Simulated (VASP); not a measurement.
A run of VASP 6.6.1:

File INCAR:

```
ALGO = Normal ; EDIFF = 1E-6
ENCUT = 500 ; GGA = PS
GGA_COMPAT = False ; ISIF = 2
ISMEAR = 0 ; LASPH = True
LCHARG = False ; LREAL = False
LWAVE = False ; NBANDS = 118
NELM = 120 ; PREC = Accurate
SIGMA = 0.1
```

File KPOINTS:

```
k-points
0
Gamma
  3 3 4
```

File POSCAR:

```
CdAu
1.0
    8.2175775300      0.0000000000      0.0000000000
   -4.1087887600      7.1166309000      0.0000000000
    0.0000000000      0.0000000000      5.8304031300
Cd Au
9 9
Direct
    0.0000000000      0.6475341900      0.2087825100
    0.6475341900      0.0000000000      0.2087825100
    0.3524658100      0.3524658100      0.2087825100
    0.3130915200      0.0000000000      0.9220225800
    0.6869084800      0.6869084800      0.9220225800
    0.0000000000      0.3130915200      0.9220225800
    0.3333333300      0.6666666700      0.4904755900
    0.0000000000      0.0000000000      0.6570324200
    0.6666666700      0.3333333300      0.4904755900
    0.0000000000      0.6398876800      0.7083451400
    0.6398876800      0.0000000000      0.7083451400
    0.3601123200      0.3601123200      0.7083451400
    0.3096437000      0.0000000000      0.4239883700
    0.6903563000      0.6903563000      0.4239883700
    0.0000000000      0.3096437000      0.4239883700
    0.3333333300      0.6666666700      0.9846474000
    0.0000000000      0.0000000000      0.1631495400
    0.6666666700      0.3333333300      0.9846474000
```

Potentials or basis: VASP PAW PBE potentials, release 64 (Cd, Au).

Command:

```sh
$ cat potpaw_PBE.64/Cd/POTCAR potpaw_PBE.64/Au/POTCAR > POTCAR
$ mpirun -np 1 vasp_std > vasp.out
```

Hardware: 1 thread of Intel(R) Xeon(R) Processor (Emerald Rapids), with other jobs on the host.

How long does it take, and how much memory?

Wall time 6.5 min on 1 thread of Intel(R) Xeon(R) Processor (Emerald Rapids), on a shared host, peak memory 0.58 GiB. Counts: scf iterations 13, k points 10.
